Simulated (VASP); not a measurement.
# MgF2 (Pa-3) in VASP: further runs, part 2 of 2

VASP 6.6.1. The steps go on from the part before.

## 3. Single point, LDA

File INCAR:

```
SYSTEM = MgF2
PREC = Accurate ; ENCUT = 600
EDIFF = 1E-6 ; ISMEAR = 0
SIGMA = 0.02 ; LREAL = .False.
LASPH = .True. ; NELM = 120
ALGO = Normal ; ISIF = 2
LWAVE = .False. ; LCHARG = .False.
NBANDS = 60 ; GGA_COMPAT = .False.
```

File KPOINTS:

```
regular mesh
0
Gamma
  6 6 6
  0 0 0
```

File POSCAR:

```
MgF2
1.0
    4.8697241309      0.0000000000      0.0000000000
    0.0000000000      4.8697241309      0.0000000000
    0.0000000000      0.0000000000      4.8697241309
Mg F
4 8
Direct
    0.0000000000      0.5000000000      0.5000000000
    0.5000000000      0.5000000000      0.0000000000
    0.5000000000      0.0000000000      0.5000000000
    0.0000000000      0.0000000000      0.0000000000
    0.3409007804      0.1590992196      0.8409007804
    0.1590992196      0.8409007804      0.3409007804
    0.8409007804      0.3409007804      0.1590992196
    0.6590992196      0.6590992196      0.6590992196
    0.3409007804      0.3409007804      0.3409007804
    0.1590992196      0.6590992196      0.8409007804
    0.8409007804      0.1590992196      0.6590992196
    0.6590992196      0.8409007804      0.1590992196
```

Potentials or basis: VASP PAW LDA potentials, release 64 (Mg_sv, F).

The run is started by

```
$ cat potpaw_LDA.64/Mg_sv/POTCAR potpaw_LDA.64/F/POTCAR > POTCAR
$ mpirun -np 1 vasp_std > vasp.out
```

OUTCAR:

```text
SYSTEM = MgF2
   PREC = Accurate
   ENCUT = 600
   EDIFF = 1E-6
   ISMEAR = 0
   LREAL = .False.
   LASPH = .True.
   NELM = 120
   ISIF = 2

 ion  position               nearest neighbor table
   1  0.000  0.500  0.500-   6 1.99   7 1.99   8 1.99   9 1.99  10 1.99  11 1.99
   2  0.500  0.500  0.000-   5 1.99   7 1.99   8 1.99   9 1.99  10 1.99  12 1.99
   3  0.500  0.000  0.500-   5 1.99   6 1.99   8 1.99   9 1.99  11 1.99  12 1.99
   4  0.000  0.000  0.000-   5 1.99   6 1.99   7 1.99  10 1.99  11 1.99  12 1.99
   5  0.341  0.159  0.841-   2 1.99   3 1.99   4 1.99
   6  0.159  0.841  0.341-   1 1.99   3 1.99   4 1.99
   7  0.841  0.341  0.159-   1 1.99   2 1.99   4 1.99
   8  0.659  0.659  0.659-   1 1.99   2 1.99   3 1.99
   9  0.341  0.341  0.341-   1 1.99   2 1.99   3 1.99
  10  0.159  0.659  0.841-   1 1.99   2 1.99   4 1.99
  11  0.841  0.159  0.659-   1 1.99   3 1.99   4 1.99
  12  0.659  0.841  0.159-   2 1.99   3 1.99   4 1.99

  LATTYP: Found a simple cubic cell.
 ALAT       =     4.8697241309

  Lattice vectors:

 A1 = (   4.8697241309,   0.0000000000,   0.0000000000)
 A2 = (   0.0000000000,   4.8697241309,   0.0000000000)
 A3 = (   0.0000000000,   0.0000000000,   4.8697241309)

Analysis of symmetry for initial positions (statically):
=====================================================================
 Subroutine PRICEL returns:
 Original cell was already a primitive cell.

 Routine SETGRP: Setting up the symmetry group for a
 simple cubic supercell.

 Subroutine GETGRP returns: Found 24 space group operations
 (whereof  6 operations were pure point group operations)
 out of a pool of 48 trial point group operations.

The static configuration has the point symmetry S_6 .
 The point group associated with its full space group is T_h .

Analysis of symmetry for dynamics (positions and initial velocities):
=====================================================================
 Subroutine PRICEL returns:
 Original cell was already a primitive cell.

 Routine SETGRP: Setting up the symmetry group for a
 simple cubic supercell.

 Subroutine GETGRP returns: Found 24 space group operations
 (whereof  6 operations were pure point group operations)
 out of a pool of 48 trial point group operations.

The dynamic configuration has the point symmetry S_6 .
 The point group associated with its full space group is T_h .

 Subroutine INISYM returns: Found 24 space group operations
 (whereof  6 operations are pure point group operations),
 and found     1 'primitive' translations

----------------------------------------------------------------------------------------

                                     Primitive cell

  volume of cell :     115.4817

  direct lattice vectors                    reciprocal lattice vectors
     4.869724131  0.000000000  0.000000000     0.205350441  0.000000000  0.000000000
     0.000000000  4.869724131  0.000000000     0.000000000  0.205350441  0.000000000
[... 66 lines left out ...]
  0.166667  0.166667  0.000000     12.000000
  0.333333  0.166667  0.000000     12.000000
[... 16 lines left out ...]
  0.500000  0.500000  0.333333      6.000000
  0.500000  0.500000  0.500000      1.000000
   k-points           NKPTS =     24   k-points in BZ     NKDIM =     24   number of bands    NBANDS=     60
   number of dos      NEDOS =    301   number of ions     NIONS =     12
   total plane-waves  NPLWV =  64000
   dimension x,y,z NGX =    40 NGY =   40 NGZ =   40
   dimension x,y,z NGXF=    80 NGYF=   80 NGZF=   80
   ions per type =               4   8
   NGX,Y,Z   is equivalent  to a cutoff of  13.66, 13.66, 13.66 a.u.
   NGXF,Y,Z  is equivalent  to a cutoff of  27.31, 27.31, 27.31 a.u.
 SYSTEM =  MgF2
   PREC   = accura    normal or accurate (medium, high low for compatibility)
   ISTART =      0    job   : 0-new  1-cont  2-samecut
   ICHARG =      2    charge: 1-file 2-atom 10-const
   ISPIN  =      1    spin polarized calculation?
   LNONCOLLINEAR =      F non collinear calculations
   LSORBIT =      F    spin-orbit coupling
   LASPH  =      T    aspherical Exc in radial PAW
   ENCUT  =  600.0 eV  44.10 Ry    6.64 a.u.   9.73  9.73  9.73*2*pi/ulx,y,z
   NELM   =    120;   NELMIN=  2; NELMDL= -5     # of ELM steps
   EDIFF  = 0.1E-05   stopping-criterion for ELM
   LREAL  =      F    real-space projection
   EDIFFG = 0.1E-04   stopping-criterion for IOM
   NSW    =      0    number of steps for IOM
   IBRION =     -1    ionic relax: 0-MD 1-quasi-New 2-CG
   NFREE  =      0    steps in history (QN), initial steepest desc. (CG)
   ISIF   =      2    stress and relaxation
   ISYM   =      2    0-nonsym 1-usesym 2-fastsym
   POTIM  = 0.5000    time-step for ionic-motion
   TEBEG  =    0.0;   TEEND  =   0.0 temperature during run
   PSTRESS=    0.0 pullay stress
   NELECT =      96.0000    total number of electrons
   NUPDOWN=      -1.0000    fix difference up-down
   EMIN   =  10.00;   EMAX   =-10.00  energy-range for DOS
   EFERMI =   0.00;   METHOD = LEGACY
   ISMEAR =     0;   SIGMA  =   0.02  broadening in eV -4-tet -1-fermi 0-gaus
   EFERMI_NEDOS =   21; number of points for ismear=-14 and -15
   IALGO  =     38    algorithm
   IMIX   =      4    mixing-type and parameters
     AMIX     =   0.40;   BMIX     =  1.00
     AMIX_MAG =   1.60;   BMIX_MAG =  1.00
  volume/ion in A,a.u.               =       9.62        64.94
  Fermi-wavevector in a.u.,A,eV,Ry     =   1.539315  2.908884 32.238885  2.369491
  Thomas-Fermi vector in A             =   2.645560
   LORBIT       =      0    0 simple, 1 ext, 2 COOP (PROOUT), +10 PAW based schemes
   GGA     = CA    functional components
   LHFCALC =     F    Hartree Fock is set to
   AEXX    =    0.0000 exact exchange contribution
   IVDW    =     0    specifies the selected vdW correction
   LEPSILON=     F    determine dielectric tensor
   LRPA    =     F    only Hartree local field effects (RPA)
 non-spin polarized calculation
 Gauss-broadening in eV      SIGMA  =   0.02
  energy-cutoff  :      600.00
  volume of cell :      115.48
 maximum number of plane-waves:      3900
   NGX = 19   NGY = 19   NGZ = 19

 number of electron      95.9999973 magnetization

 Free energy of the ion-electron system (eV)
  ---------------------------------------------------
  ext. energy  EPLUGINS =         0.00000000
  ---------------------------------------------------
  free energy    TOTEN  =       -68.69703326 eV

  energy without entropy =      -68.69703326  energy(sigma->0) =      -68.69703326

 E-fermi :  -0.5921     XC(G=0): -11.4107

 val. band max:       -0.7043223108   @ k =   0.0000   0.0000   0.0000
 cond. band min:       6.3771237458   @ k =   0.0000   0.0000   0.0000
 fundamental gap:      7.0814460566
 Fermi energy:        -0.5921085363

 k-point     1 :       0.0000    0.0000    0.0000
  band No.  band energies     occupation
      1     -70.5697      2.00000
      2     -70.5677      2.00000
      3     -70.5677      2.00000
      4     -70.5677      2.00000
      5     -38.1112      2.00000
      6     -38.1092      2.00000
[... 1501 lines left out ...]
     59      14.9442      0.00000
     60      14.9442      0.00000

------------------------ aborting loop because EDIFF is reached ----------------------------------------

  FORCE on cell =-STRESS in cart. coord.  units (eV):
  Direction    XX          YY          ZZ          XY          YZ          ZX
  --------------------------------------------------------------------------------------
  -------------------------------------------------------------------------------------
  Total       -0.1265028     -0.1265028     -0.1265028     -0.0000000     -0.0000000      0.0000000
  in kB       -1.7550834     -1.7550834     -1.7550834     -0.0000000     -0.0000000      0.0000000
  external PRESSURE =      -1.7550834 kB  Pullay stress =       0.0000000 kB

 VOLUME and BASIS-vectors are now :
 -----------------------------------------------------------------------------
  energy-cutoff  :      600.00
  volume of cell :      115.48
      direct lattice vectors                 reciprocal lattice vectors
     4.869724131  0.000000000  0.000000000     0.205350441  0.000000000  0.000000000
     0.000000000  4.869724131  0.000000000     0.000000000  0.205350441  0.000000000
     0.000000000  0.000000000  4.869724131     0.000000000  0.000000000  0.205350441

 POSITION                                       TOTAL-FORCE (eV/Angst)
 -----------------------------------------------------------------------------------
      0.00000      2.43486      2.43486        -0.000000      0.000000      0.000000
      2.43486      2.43486      0.00000        -0.000000      0.000000      0.000000
      2.43486      0.00000      2.43486        -0.000000      0.000000      0.000000
      0.00000      0.00000      0.00000        -0.000000      0.000000      0.000000
      1.66009      0.77477      4.09495         0.002966     -0.002966      0.002966
      0.77477      4.09495      1.66009        -0.002966      0.002966      0.002966
      4.09495      1.66009      0.77477         0.002966      0.002966     -0.002966
      3.20963      3.20963      3.20963        -0.002966     -0.002966     -0.002966
      1.66009      1.66009      1.66009         0.002966      0.002966      0.002966
      0.77477      3.20963      4.09495        -0.002966     -0.002966      0.002966
      4.09495      0.77477      3.20963         0.002966     -0.002966     -0.002966
      3.20963      4.09495      0.77477        -0.002966      0.002966     -0.002966
 -----------------------------------------------------------------------------------
    total drift:                               -0.000000      0.000000     -0.000000

  FREE ENERGIE OF THE ION-ELECTRON SYSTEM (eV)
  ---------------------------------------------------
  free  energy   TOTEN  =       -68.6970332615 eV

  energy  without entropy=      -68.6970332615  energy(sigma->0) =      -68.69703326
```

Run time: 2.4 min. Hardware: 1 thread of Intel Xeon Platinum 8259CL at 2.50GHz (Skylake/Cascade Lake), shared host; peak memory 0.27 GiB.

What came out:

```yaml
Free_energy: -68.6970 eV
Pressure: -0.2 GPa
Largest_force: 0.005 eV/Å
Band_gap_on_the_k_mesh: 7.08 eV
```

Forces on the atoms (eV/Å):
```
Mg   0.000  0.000  0.000
Mg   0.000  0.000  0.000
Mg   0.000  0.000  0.000
Mg   0.000  0.000  0.000
F    0.003 -0.003  0.003
F   -0.003  0.003  0.003
F    0.003  0.003 -0.003
F   -0.003 -0.003 -0.003
F    0.003  0.003  0.003
F   -0.003 -0.003  0.003
F    0.003 -0.003 -0.003
F   -0.003  0.003 -0.003
```

Caveat: the cutoff is under 1.25 times the usual one of these potentials, so pressure, stress and relaxed cells hold a basis-set (Pulay) error.

## 4. Single point, LDA

INCAR: that of step 3 with these lines changed.

```diff
@@ -1,3 +1,3 @@
 SYSTEM = MgF2
-PREC = Accurate ; ENCUT = 600
+PREC = Accurate ; ENCUT = 750
 EDIFF = 1E-6 ; ISMEAR = 0
```

KPOINTS is that of step 3.

POSCAR is that of step 3.

The run is started by

```
$ cat potpaw_LDA.64/Mg_sv/POTCAR potpaw_LDA.64/F/POTCAR > POTCAR
$ mpirun -np 1 vasp_std > vasp.out
```

It took 4.8 min on 1 thread of Intel Xeon Platinum 8259CL at 2.50GHz (Skylake/Cascade Lake), shared host; peak memory 0.37 GiB.

Results (log left out):

```
Free energy            : -68.6640 eV
Pressure               : -0.3 GPa
Largest force          : 0.004 eV/Å
Band gap on the k mesh : 7.08 eV
```

Forces on the atoms (eV/Å):
```
Mg   0.000  0.000  0.000
Mg   0.000  0.000  0.000
Mg   0.000  0.000  0.000
Mg   0.000  0.000  0.000
F    0.002 -0.002  0.002
F   -0.002  0.002  0.002
F    0.002  0.002 -0.002
F   -0.002 -0.002 -0.002
F    0.002  0.002  0.002
F   -0.002 -0.002  0.002
F    0.002 -0.002 -0.002
F   -0.002  0.002 -0.002
```

Levels at points of the mesh, in eV from the valence-band top:
```tsv
k point	band 46	band 47	band 48	band 49	band 50	band 51
(0.00, 0.00, 0.00)	0.00	0.00	0.00	7.08	12.72	12.72
(0.50, 0.00, 0.00)	-0.32	-0.07	-0.07	9.40	9.40	13.10
(0.50, 0.50, 0.00)	-0.31	-0.31	-0.31	10.97	10.97	10.97
(0.50, 0.50, 0.50)	-0.55	-0.55	-0.55	12.03	12.03	12.03
```

A k mesh can miss the band edges.

## 5. Summary

| k mesh | cutoff (eV) | smearing | mended | gap on the mesh (eV) | pressure (GPa) | largest force (eV/Å) |
| --- | --- | --- | --- | --- | --- | --- |
| 4 × 4 × 4 | 600 | gaussian 0.1 eV | - | 7.08 | -0.2 | 0.01 |
| 6 × 6 × 6 | 600 | gaussian 0.02 eV | - | 7.08 | -0.2 | 0.01 |
| 6 × 6 × 6 | 750 | gaussian 0.02 eV | yes | 7.08 | -0.3 | - |

Alike in all rows: task single point; level LDA; potentials or basis VASP PAW LDA potentials, release 64 (Mg_sv, F); no spin polarisation; cell a = 4.870 Å, 12 atoms.

Caveats: the cutoff is under 1.25 times the usual one of these potentials, so pressure, stress and relaxed cells hold a basis-set (Pulay) error (at least some runs).

Total energies depend on the potentials used, so only differences within one code and one set of settings carry meaning.
